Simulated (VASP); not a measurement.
A run of VASP 6.6.1:

INCAR

```
PREC = Accurate
ENCUT = 600
EDIFF = 1E-6
ISMEAR = -1
SIGMA = 0.1
LREAL = F
LASPH = T
NELM = 100
ALGO = Normal
ISIF = 3
LWAVE = F
LCHARG = F
GGA = PE
IBRION = 2
NSW = 32
EDIFFG = -0.005
PSTRESS = 380.0
```

The input KPOINTS:

```
Automatic mesh
0
Gamma
  12 12 12
```

The input POSCAR:

```
BiW
1.0
    0.0000000000      2.6661557203      2.6661557203
    2.6661557203      0.0000000000      2.6661557203
    2.6661557203      2.6661557203      0.0000000000
W Bi
1 1
Direct
    0.0000000000      0.0000000000      0.0000000000
    0.5000000000      0.5000000000      0.5000000000
```

Potentials or basis: VASP PAW PBE potentials, release 64 (W_sv, Bi_d).

Run with:

```bash
$ cat potpaw_PBE.64/W_sv/POTCAR potpaw_PBE.64/Bi_d/POTCAR > POTCAR
$ mpirun -np 1 vasp_std > vasp.out
```

Hardware: 1 thread of Intel(R) Xeon(R) Platinum 8259CL CPU @ 2.50GHz (Skylake/Cascade Lake) (shared host).

Question: Estimate the wall time of this run.

Answer: It took 95 s on 1 thread of Intel(R) Xeon(R) Platinum 8259CL CPU @ 2.50GHz (Skylake/Cascade Lake) (shared host), peak memory 0.22 GiB. Counts: scf iterations 26, k points 72, ion steps 3.
